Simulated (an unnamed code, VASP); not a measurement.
**One calculation of ScPdC4N4, two programs**

```
CELL_PARAMETERS angstrom
6.10802 0.00000 0.00000
0.00000 6.10802 0.00000
0.00000 0.00000 6.10802
ATOMIC_POSITIONS crystal
Sc 0.50000 0.50000 0.50000
Pd 0.00000 0.00000 0.00000
C 0.19206 0.19206 0.19206
C 0.19206 0.80794 0.80794
C 0.80794 0.19206 0.80794
C 0.80794 0.80794 0.19206
N 0.30374 0.30374 0.30374
N 0.30374 0.69626 0.69626
N 0.69626 0.30374 0.69626
N 0.69626 0.69626 0.30374
```

Alike in both runs: functional PBE; k mesh 4 × 4 × 4; occupations gaussian, width 0.1 eV; collinear spin.

The unnamed code relaxed the structure, and its values are those at the end. VASP's run is a single point on that final structure, the one shown.

```csv
,VASP,unnamed code
version,VASP 6.6.1,unnamed code
potentials or method,"VASP PAW PBE potentials, release 64 (Sc_sv, Pd, C, N)","scalar-relativistic, plane waves, PAW"
plane-wave cutoff (eV),520,420
valence electrons in the cell,57,65
```

```tsv
	VASP	unnamed code	unnamed code less VASP
gap on the k mesh at the Fermi level (eV)	none	none	-
pressure (GPa)	0.5	0.1	-0.34
rms of the force components (eV/Å)	0.158	0.005	-0.1537
net moment per atom (μB)	0.10	0.10	0.000
size of the moment on the site where the two differ most (μB)	0.57	0.43	-0.140
```

Site moments also hang on the region over which each program counts them. A gap of «none» marks a metal or a gap that the smearing closes. One of these differences is far larger than is usual between the two programs; its cause wasn't traced. The functional is the same, so the differences come from potentials, cutoffs and numerics. VASP's potentials hold 57 valence electrons a cell and the unnamed code's 65, so a difference there can come from the potentials and not from the codes.

Noted on VASP's run: the standard files for N, O and F lose accuracy on very short bonds.

Time and hardware:

- unnamed code: 57 s of wall time on 1 thread of an AMD EPYC 9R14 (Zen 4), started by `dft run input.yaml --threads 1 --pin off --max-ram 2560MiB --backend cpu --events-out ev --progress --plain --runs-dir out`.

Each time is that of a single run on a shared host, so it is rough. The unnamed code's time covers its whole relaxation, of 5 steps. The unnamed code was a development build. These times show the scale of the cost.
